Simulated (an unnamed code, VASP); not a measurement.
Given: the input of a run of VASP 6.6.1 on ZnO.

Contents of INCAR:

```
SYSTEM = ZnO
PREC = Accurate
ENCUT = 1340
EDIFF = 1E-6
ISMEAR = -1
SIGMA = 0.05
LREAL = .False.
LASPH = .True.
NELM = 120
ALGO = Normal
ISIF = 2
LWAVE = .False.
LCHARG = .False.
GGA = RE
NBANDS = 26
GGA_COMPAT = .False.
```

Contents of KPOINTS:

```
regular mesh
0
Gamma
  9 9 5
  0 0 0
```

Contents of POSCAR:

```
ZnO
1.0
    3.1829769797      0.0000000000      0.0000000000
   -1.5914884899      2.7565389241      0.0000000000
    0.0000000000      0.0000000000      5.0994402224
Zn O
2 2
Direct
    0.6666666667      0.3333333333      0.0000000000
    0.3333333333      0.6666666667      0.5000000000
    0.3333333333      0.6666666667      0.8790100000
    0.6666666667      0.3333333333      0.3790100000
```

Potentials or basis: VASP PAW PBE potentials, release 64 (Zn, O_h).

Run with:

```console
$ cat potpaw_PBE.64/Zn/POTCAR potpaw_PBE.64/O_h/POTCAR > POTCAR
$ mpirun -np 1 vasp_std > vasp.out
```

Set up the same calculation for the unnamed code. Potentials there: unnamed-code PAW.

As run (the cutoff follows the program's own potentials):

Contents of input.yaml:

```yaml
crystal:
  lattice:
    - [3.1829769797, 0.0, 0.0]
    - [-1.5914884899, 2.7565389241, 0.0]
    - [0.0, 0.0, 5.0994402224]
  atoms:
    - { symbol: Zn, position: [0.6666666667, 0.3333333333, 0.0] }
    - { symbol: Zn, position: [0.3333333333, 0.6666666667, 0.5] }
    - { symbol: O, position: [0.3333333333, 0.6666666667, 0.87901] }
    - { symbol: O, position: [0.6666666667, 0.3333333333, 0.37901] }
hamiltonian:
  xc: revpbe
  pseudopotentials: { kind: paw }
kpoints:
  mp_grid: { grid: [9, 9, 5] }
scf:
  occupations: { method: fermi_dirac, width: 0.05 }
output:
  forces: true
  stress: true
  eigenvalues: true
```

Potentials or basis: unnamed-code PAW.

The run is started by

```sh
$ dft run input.yaml --threads 2 --pin off --max-ram 5120MiB --backend cpu --events-out ev --progress --plain --runs-dir out
```

Both were run:

|  | VASP | unnamed code | unnamed code less VASP |
| --- | --- | --- | --- |
| gap on the k mesh at the Fermi level (eV) | 0.94 | 0.96 | +0.017 |
| least direct gap on the mesh (eV) | 0.94 | 0.96 | +0.017 |
| pressure (GPa) | 20.4 | 19.2 | -1.25 |
| traceless stress, the component that is largest in VASP (GPa) | 1.39 | 1.35 | -0.039 |
| rms of the force components (eV/Å) | 0.059 | 0.057 | -0.0022 |

VASP's potentials were made for PBE, not for revPBE. Atom by atom the forces differ by 0.002 eV/Å (rms over components). The functional is the same, so the differences come from potentials, cutoffs and numerics.

Noted on the unnamed code's run: odd divisions of the mesh miss points on the zone boundary, where band edges often lie, so the gap on the mesh can be too wide.

Time and hardware:

- unnamed code: 6.6 s of wall time on 2 threads of an Intel Xeon at 2.5 GHz (Skylake/Cascade Lake), started by `dft run input.yaml --threads 2 --pin off --max-ram 5120MiB --backend cpu --events-out ev --progress --plain --runs-dir out`.

Each time is that of a single run on a host shared with other jobs, which can slow it. A time includes anything else that the run computed. The unnamed code was a development build. These times show the scale of the cost.
